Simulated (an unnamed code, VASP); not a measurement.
## Cr: VASP beside the unnamed code

```
CELL_PARAMETERS angstrom
-1.40594 1.40594 1.40594
1.40594 -1.40594 1.40594
1.40594 1.40594 -1.40594
ATOMIC_POSITIONS crystal
Cr 0.00000 0.00000 0.00000
```

Alike in both runs: task relaxation of cell and atoms; functional PBEsol; k mesh 28 × 28 × 28; occupations gaussian, width 0.1 eV; no spin polarisation.

|  | VASP | unnamed code |
| --- | --- | --- |
| version | VASP 6.6.1 | unnamed code |
| potentials or method | VASP PAW PBE potentials, release 64 (Cr_pv) | scalar-relativistic, plane waves, PAW |
| plane-wave cutoff (eV) | 600 | 420 |
| valence electrons in the cell | 12 | 14 |

VASP gave:

```
gap on the k mesh at the Fermi level, each at its own relaxed structure (eV)  : none
relaxed volume (Å³/atom)                                                      : 11.12
relaxed length of the cell vector where the two differ most in proportion (Å) : 2.435
```

**Question.** Estimate the unnamed code's values.

**Answer.** gap on the k mesh at the Fermi level, each at its own relaxed structure (eV): none; relaxed volume (Å³/atom): 11.15; relaxed length of the cell vector where the two differ most in proportion (Å): 2.437.

VASP's potentials were made for PBE, not for PBEsol. A gap of «none» marks a metal or a gap that the smearing closes. VASP's potentials hold 12 valence electrons a cell and the unnamed code's 14, so a difference there can come from the potentials and not from the codes.

Noted on VASP's run: the relaxation stopped at its first step, so nothing moved.
